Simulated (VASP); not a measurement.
# AlFe3: single point with PBEsol

AlFe3:

```xyz
4
Lattice="0.0000 2.8871 2.8871 2.8871 0.0000 2.8871 2.8871 2.8871 0.0000" Properties=species:S:1:pos:R:3 pbc="T T T"
Al    0.0000    0.0000    0.0000
Fe    2.8871    2.8871    2.8871
Fe    1.4436    1.4436    1.4436
Fe    4.3307    4.3307    4.3307
```

```yaml
Program: VASP 6.6.1
Task: single point
Functional: PBEsol
Potentials_or_basis: VASP PAW PBE potentials, release 64 (Al, Fe)
Cutoff: 600 eV
k_mesh: 6 × 6 × 6
Occupations: fermi-dirac, width 0.1 eV
Spin: collinear spin
Starting_moments: "[-0.08, 2.5, 1.63, 1.63] μB"
Fixed_moment: 5 μB
```

```json
{
 "Pressure": "-13.5 GPa",
 "Net moment": "5.00 μB per cell",
 "Site moments": "Al -0.05; Fe +2.24, +1.45 (each value once) μB",
 "Valence electrons inside the program's atomic spheres": "Al 0.83; Fe 7.18, 7.28 (each value once)"
}
```

Run time: 59 s on 1 thread of Intel(R) Xeon(R) Processor (Emerald Rapids), on a shared host, peak memory 0.25 GiB.

Caveat: the cell stands under tension; the PAW data sets were made with another functional, which shifts forces and pressure a little; the total moment is fixed, so each spin has its own Fermi level and the state may be an excited one.
